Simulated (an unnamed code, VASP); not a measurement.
SiC in VASP and in the unnamed code

```xyz
2
Lattice="3.2020 0.0000 0.0000 -1.6010 2.7730 0.0000 0.0000 0.0000 28.0000" Properties=species:S:1:pos:R:3 pbc="T T T"
C     0.0000    1.8487   14.0000
Si    1.6010    0.9243   14.0000
```

Alike in both runs: task single point; functional r2SCAN; k mesh 9 × 9 × 1; occupations gaussian, width 0.02 eV; no spin polarisation.

|  | VASP | unnamed code |
| --- | --- | --- |
| version | VASP 6.6.1 | unnamed code |
| potentials or method | VASP PAW PBE potentials, release 64 (C, Si), cutoff 580 eV | scalar-relativistic, plane waves, PAW |
| valence electrons in the cell | 8 | 8 |

|  | VASP | unnamed code | unnamed code less VASP |
| --- | --- | --- | --- |
| gap on the k mesh at the Fermi level (eV) | 2.50 | 2.51 | +0.012 |
| least direct gap on the mesh (eV) | 2.50 | 2.51 | +0.012 |

VASP's potentials were made for PBE, not for r2SCAN.

Time and hardware:

|  | VASP | unnamed code |
| --- | --- | --- |
| wall time | not given | 10 s |
| run on | 1 core | 1 thread |
| processor | Intel Xeon 6975P-C (Granite Rapids) | Arm Neoverse V1 |
| launch command | `mpirun -np 1 vasp_std > vasp.out` | `dft run input.yaml --threads 1 --pin off --max-ram 3072MiB --backend cpu --events-out ev --progress --plain --runs-dir out` |

Each run was timed once on a shared host, so it is rough. A time includes anything else that the run computed. The unnamed code was a development build. These times show the scale of the cost.
